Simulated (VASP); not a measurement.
# ScIr (R3m) in VASP: further runs

Runs on ScIr. Level: LDA. Tasks: single point.

Everything below comes from runs of VASP 6.6.1. Logs are shortened: lines on timing, memory, paths and dates and some standing lists are left out, and cuts for length are marked.

## (1) The cell of the first run

It takes space group R3m (No. 160, trigonal). Conventional cell: a = 4.534 Å, b = 4.534 Å, c = 5.553 Å, α = 90.00°, β = 90.00°, γ = 120.00°. Within 2.4 Å of Sc (site symmetry 3m) lie 1 Ir at 1.78 Å. Within 2.4 Å of Ir (site symmetry 3m) lie 1 Sc at 1.78 Å.

## (2) Single point, LDA (shortest bond scaled by 0.64)

Input file INCAR:

```
SYSTEM = ScIr
PREC = Accurate
ENCUT = 520
EDIFF = 1E-7
ISMEAR = -1
SIGMA = 0.05
LREAL = .False.
LASPH = .True.
NELM = 60
ALGO = Normal
ISIF = 2
LWAVE = .False.
LCHARG = .False.
NBANDS = 17
```

Input file KPOINTS:

```
regular mesh
0
Gamma
  9 9 9
  0 0 0
```

Input file POSCAR:

```
ScIr
1.0
    3.2060000000      0.0000000000      0.0000000000
    0.0000000000      3.2060000000      0.0000000000
    0.0000000000      0.0000000000      3.2060000000
Sc Ir
1 1
Direct
    0.4100000000      0.4100000000      0.4100000000
    0.0900000000      0.0900000000      0.0900000000
```

Potentials or basis: VASP PAW LDA potentials, release 64 (Sc_sv, Ir).

Started as:

```
cat potpaw_LDA.64/Sc_sv/POTCAR potpaw_LDA.64/Ir/POTCAR > POTCAR
mpirun -np 1 vasp_std > vasp.out
```

OUTCAR:

```text
SYSTEM = ScIr
   PREC = Accurate
   ENCUT = 520
   EDIFF = 1E-7
   ISMEAR = -1
   LREAL = .False.
   LASPH = .True.
   NELM = 60
   ISIF = 2

 ion  position               nearest neighbor table
   1  0.410  0.410  0.410-   2 1.78   2 2.62   2 2.62   2 2.62   2 3.25   2 3.25   2 3.25
   2  0.090  0.090  0.090-   1 1.78   1 2.62   1 2.62   1 2.62   1 3.25   1 3.25   1 3.25

  LATTYP: Found a simple cubic cell.
 ALAT       =     3.2060000000

  Lattice vectors:

 A1 = (   3.2060000000,   0.0000000000,   0.0000000000)
 A2 = (   0.0000000000,   3.2060000000,   0.0000000000)
 A3 = (   0.0000000000,   0.0000000000,   3.2060000000)

Analysis of symmetry for initial positions (statically):
=====================================================================
 Subroutine PRICEL returns:
 Original cell was already a primitive cell.

 Routine SETGRP: Setting up the symmetry group for a
 simple cubic supercell.

 Subroutine GETGRP returns: Found  6 space group operations
 (whereof  6 operations were pure point group operations)
 out of a pool of 48 trial point group operations.

The static configuration has the point symmetry C_3v.

Analysis of symmetry for dynamics (positions and initial velocities):
=====================================================================
 Subroutine PRICEL returns:
 Original cell was already a primitive cell.

 Routine SETGRP: Setting up the symmetry group for a
 simple cubic supercell.

 Subroutine GETGRP returns: Found  6 space group operations
 (whereof  6 operations were pure point group operations)
 out of a pool of 48 trial point group operations.

The dynamic configuration has the point symmetry C_3v.

 Subroutine INISYM returns: Found  6 space group operations
 (whereof  6 operations are pure point group operations),
 and found     1 'primitive' translations

----------------------------------------------------------------------------------------

                                     Primitive cell

  volume of cell :      32.9527

  direct lattice vectors                    reciprocal lattice vectors
     3.206000000  0.000000000  0.000000000     0.311915159  0.000000000  0.000000000
     0.000000000  3.206000000  0.000000000     0.000000000  0.311915159  0.000000000
     0.000000000  0.000000000  3.206000000     0.000000000  0.000000000  0.311915159

  length of vectors
     3.206000000  3.206000000  3.206000000     0.311915159  0.311915159  0.311915159

  position of ions in fractional coordinates (direct lattice)
     0.410000000  0.410000000  0.410000000
     0.090000000  0.090000000  0.090000000

  ion indices of the primitive-cell ions
   primitive index   ion index
                 1           1
                 2           2

----------------------------------------------------------------------------------------

 KPOINTS: regular mesh

Automatic generation of k-mesh.
 Grid dimensions read from file:
 generate k-points for:    9    9    9

 Generating k-lattice:

  Cartesian coordinates                     Fractional coordinates (reciprocal lattice)
     0.034657240  0.000000000  0.000000000     0.111111111  0.000000000  0.000000000
     0.000000000  0.034657240  0.000000000     0.000000000  0.111111111  0.000000000
     0.000000000  0.000000000  0.034657240     0.000000000  0.000000000  0.111111111

  Length of vectors
     0.034657240  0.034657240  0.034657240

  Shift w.r.t. Gamma in fractional coordinates (k-lattice)
     0.000000000  0.000000000  0.000000000

 Subroutine IBZKPT returns following result:
 ===========================================

 Found     85 irreducible k-points:

 Following reciprocal coordinates:
            Coordinates               Weight
  0.000000  0.000000  0.000000      1.000000
  0.111111  0.000000  0.000000      6.000000
  0.222222  0.000000  0.000000      6.000000
  0.333333  0.000000  0.000000      6.000000
  0.444444  0.000000  0.000000      6.000000
  0.111111  0.111111  0.000000      6.000000
[... 16 lines left out ...]
 -0.333333  0.444444  0.000000     12.000000
  0.444444  0.444444  0.000000      6.000000
 [... further k-points ...]
   k-points           NKPTS =     85   k-points in BZ     NKDIM =     85   number of bands    NBANDS=     17
   number of dos      NEDOS =    301   number of ions     NIONS =      2
   total plane-waves  NPLWV =  13824
   dimension x,y,z NGX =    24 NGY =   24 NGZ =   24
   dimension x,y,z NGXF=    48 NGYF=   48 NGZF=   48
   ions per type =               1   1
   NGX,Y,Z   is equivalent  to a cutoff of  12.45, 12.45, 12.45 a.u.
   NGXF,Y,Z  is equivalent  to a cutoff of  24.89, 24.89, 24.89 a.u.
 SYSTEM =  ScIr
   PREC   = accura    normal or accurate (medium, high low for compatibility)
   ISTART =      0    job   : 0-new  1-cont  2-samecut
   ICHARG =      2    charge: 1-file 2-atom 10-const
   ISPIN  =      1    spin polarized calculation?
   LNONCOLLINEAR =      F non collinear calculations
   LSORBIT =      F    spin-orbit coupling
   LASPH  =      T    aspherical Exc in radial PAW
   ENCUT  =  520.0 eV  38.22 Ry    6.18 a.u.   5.96  5.96  5.96*2*pi/ulx,y,z
   NELM   =     60;   NELMIN=  2; NELMDL= -5     # of ELM steps
   EDIFF  = 0.1E-06   stopping-criterion for ELM
   LREAL  =      F    real-space projection
   EDIFFG = 0.1E-05   stopping-criterion for IOM
   NSW    =      0    number of steps for IOM
   IBRION =     -1    ionic relax: 0-MD 1-quasi-New 2-CG
   NFREE  =      0    steps in history (QN), initial steepest desc. (CG)
   ISIF   =      2    stress and relaxation
   ISYM   =      2    0-nonsym 1-usesym 2-fastsym
   POTIM  = 0.5000    time-step for ionic-motion
   TEBEG  =    0.0;   TEEND  =   0.0 temperature during run
   PSTRESS=    0.0 pullay stress
   NELECT =      20.0000    total number of electrons
   NUPDOWN=      -1.0000    fix difference up-down
   EMIN   =  10.00;   EMAX   =-10.00  energy-range for DOS
   EFERMI =   0.00;   METHOD = LEGACY
   ISMEAR =    -1;   SIGMA  =   0.05  broadening in eV -4-tet -1-fermi 0-gaus
   EFERMI_NEDOS =   21; number of points for ismear=-14 and -15
   IALGO  =     38    algorithm
   IMIX   =      4    mixing-type and parameters
     AMIX     =   0.40;   BMIX     =  1.00
     AMIX_MAG =   1.60;   BMIX_MAG =  1.00
  volume/ion in A,a.u.               =      16.48       111.19
  Fermi-wavevector in a.u.,A,eV,Ry     =   1.386079  2.619309 26.139716  1.921215
  Thomas-Fermi vector in A             =   2.510429
   LORBIT       =      0    0 simple, 1 ext, 2 COOP (PROOUT), +10 PAW based schemes
   GGA     = CA    functional components
   LHFCALC =     F    Hartree Fock is set to
   AEXX    =    0.0000 exact exchange contribution
   IVDW    =     0    specifies the selected vdW correction
   LEPSILON=     F    determine dielectric tensor
   LRPA    =     F    only Hartree local field effects (RPA)
 non-spin polarized calculation
  energy-cutoff  :      520.00
  volume of cell :       32.95
 maximum number of plane-waves:       905
   NGX = 11   NGY = 11   NGZ = 11

 number of electron      19.9999997 magnetization

 Free energy of the ion-electron system (eV)
  ---------------------------------------------------
  ext. energy  EPLUGINS =         0.00000000
  ---------------------------------------------------
  free energy    TOTEN  =       -13.11119857 eV

  energy without entropy =      -13.10573545  energy(sigma->0) =      -13.10846701

 E-fermi :   6.8306     XC(G=0): -12.2438

 val. band max:        6.8289261644   @ k =   0.3333   0.3333   0.2222
 cond. band min:       6.8643172466   @ k =  -0.1111   0.4444   0.0000
 fundamental gap:      0.0353910821
 Fermi energy:         6.8305628249

 k-point     1 :       0.0000    0.0000    0.0000
  band No.  band energies     occupation
      1     -40.8779      2.00000
      2     -20.5629      2.00000
      3     -19.8773      2.00000
      4     -19.8773      2.00000
      5      -0.5246      2.00000
      6       1.5251      2.00000
[... 9 lines left out ...]
     16      18.7302      0.00000
     17      19.6356      0.00000

 k-point     2 :       0.1111    0.0000    0.0000
  band No.  band energies     occupation
      1     -40.8741      2.00000
      2     -20.5729      2.00000
      3     -19.8963      2.00000
      4     -19.8722      2.00000
      5      -0.3080      2.00000
      6       1.4766      2.00000
[... 9 lines left out ...]
     16      17.5013      0.00000
     17      19.2696      0.00000

 k-point     3 :       0.2222    0.0000    0.0000
  band No.  band energies     occupation
      1     -40.8644      2.00000
      2     -20.6013      2.00000
      3     -19.9406      2.00000
      4     -19.8592      2.00000
      5       0.2830      2.00000
      6       1.3508      2.00000
[... 9 lines left out ...]
     16      15.6157      0.00000
     17      18.6348      0.00000

 k-point     4 :       0.3333    0.0000    0.0000
  band No.  band energies     occupation
      1     -40.8534      2.00000
      2     -20.6391      2.00000
      3     -19.9842      2.00000
      4     -19.8443      2.00000
      5       1.0371      2.00000
      6       1.2029      2.00000
[... 9 lines left out ...]
     16      14.4012      0.00000
     17      18.3326      0.00000
[... 343 lines left out ...]
      1     -40.8290      2.00000
      2     -20.6838      2.00000
      3     -20.0402      2.00000
      4     -19.8922      2.00000
      5       1.4499      2.00000
      6       2.1848      2.00000
[... 9 lines left out ...]
     16      13.5715      0.00000
     17      15.8006      0.00000

 k-point    23 :      -0.3333    0.4444    0.0000
  band No.  band energies     occupation
      1     -40.8296      2.00000
      2     -20.6747      2.00000
      3     -20.0454      2.00000
      4     -19.8930      2.00000
      5       1.4985      2.00000
      6       2.0482      2.00000
[... 9 lines left out ...]
     16      13.5145      0.00000
     17      15.4961      0.00000

 k-point    24 :       0.4444    0.4444    0.0000
  band No.  band energies     occupation
      1     -40.8242      2.00000
      2     -20.6894      2.00000
      3     -20.0568      2.00000
      4     -19.8990      2.00000
      5       1.4958      2.00000
      6       1.9733      2.00000
[... 9 lines left out ...]
     16      12.9815      0.00000
     17      15.0860      0.00000

 [... further k-points ...]

------------------------ aborting loop because EDIFF is reached ----------------------------------------

  FORCE on cell =-STRESS in cart. coord.  units (eV):
  Direction    XX          YY          ZZ          XY          YZ          ZX
  --------------------------------------------------------------------------------------
  -------------------------------------------------------------------------------------
  Total       15.1809680     15.1809680     15.1809680     10.5248844     10.5248844     10.5248844
  in kB      738.1072878    738.1072878    738.1072878    511.7258567    511.7258567    511.7258567
  external PRESSURE =     738.1072878 kB  Pullay stress =       0.0000000 kB

 VOLUME and BASIS-vectors are now :
 -----------------------------------------------------------------------------
  energy-cutoff  :      520.00
  volume of cell :       32.95
      direct lattice vectors                 reciprocal lattice vectors
     3.206000000  0.000000000  0.000000000     0.311915159  0.000000000  0.000000000
     0.000000000  3.206000000  0.000000000     0.000000000  0.311915159  0.000000000
     0.000000000  0.000000000  3.206000000     0.000000000  0.000000000  0.311915159

 POSITION                                       TOTAL-FORCE (eV/Angst)
 -----------------------------------------------------------------------------------
      1.31446      1.31446      1.31446        12.359200     12.359200     12.359200
      0.28854      0.28854      0.28854       -12.359200    -12.359200    -12.359200
 -----------------------------------------------------------------------------------
    total drift:                                0.000044      0.000044      0.000044

  FREE ENERGIE OF THE ION-ELECTRON SYSTEM (eV)
  ---------------------------------------------------
  free  energy   TOTEN  =       -13.1111985702 eV

  energy  without entropy=      -13.1057354526  energy(sigma->0) =      -13.10846701
```

Wall time 42 s (1 thread of AMD EPYC 7R13 (Zen 3), shared host); peak memory 0.14 GiB.

Results:

```yaml
Free_energy: -13.1112 eV
Pressure: 73.8 GPa
Largest_force: 21.407 eV/Å
Band_gap_on_the_k_mesh: zero (bands 10 and 11 overlap by 0.91 eV)
```

Forces in eV/Å, atoms in the order of the input:
```
Sc   12.359  12.359  12.359
Ir  -12.359 -12.359 -12.359
```

Caveat: the cell differs from its parent crystal (shortest bond scaled by 0.64); atoms lie so close that the PAW spheres overlap strongly, which falsifies energies and pressures; the cell stands under pressure; spin-orbit coupling is left out, which moves the levels of the heavy elements; forces of over 1 eV/Å act on the atoms, so gaps and moduli don't describe the material at rest.

(Continued in part 2 of 2.)

The gap in the log of VASP goes by the Fermi energy; the results here count the filled bands.